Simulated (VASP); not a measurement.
Se:

```
Se
1.0
     4.36620    0.00000    0.00000
    -2.18310    3.78124    0.00000
     0.00000    0.00000    4.95360
Se
3
Direct
  0.22540 0.00000 0.33333
  0.00000 0.22540 0.66667
  0.77460 0.77460 0.00000
```

| Property | Result |
| --- | --- |
| Program | VASP 6.6.1 |
| Task | relaxation of volume and atoms at fixed shape |
| Functional | LDA |
| Potentials or basis | VASP PAW LDA potentials, release 64 (Se) |
| Cutoff | 500 eV |
| k mesh | 5 × 5 × 4 |
| Occupations | methfessel-paxton, width 0.02 eV |
| Spin | no spin polarisation |

At the start: pressure -1.1 GPa; volume 27.26 Å³/atom.

**Question.** How do energy, volume and symmetry change on relaxing?

**Answer.** Over 10 steps the energy falls by 22.4 meV/atom and the volume is 24.55 Å³/atom (-9.9 %); space group P3_121 (No. 152, to 0.1 Å) before and after.

Step by step:
```csv
step,energy change (eV),largest force (eV/Å),pressure (GPa),volume (Å³)
1,0.0000,0.2659,-1.06,81.78
2,-0.0208,0.3375,-0.32,79.66
3,-0.0379,0.5061,1.67,75.28
4,-0.0461,0.4268,1.46,74.92
5,-0.0619,0.2130,0.92,73.83
6,-0.0605,0.1192,0.20,71.69
7,-0.0662,0.0383,0.52,72.78
8,-0.0662,0.0475,0.54,72.84
9,-0.0669,0.0259,0.29,73.20
10,-0.0672,0.0006,-0.01,73.66
```

Final structure:
```
Se
1.0
     4.21659    0.00000    0.00000
    -2.10829    3.65167    0.00000
     0.00000    0.00000    4.78386
Se
3
Direct
  0.24698 0.00000 0.33333
  0.00000 0.24698 0.66667
  0.75302 0.75302 0.00000
```

Cost: the LDA cell relaxation behind this (3 atoms in its input) needed 91 s on one MPI rank of Intel Xeon 8481C. The command was `mpirun -np 1 vasp_std > vasp.out`. The host was shared with other jobs, which can slow a run.
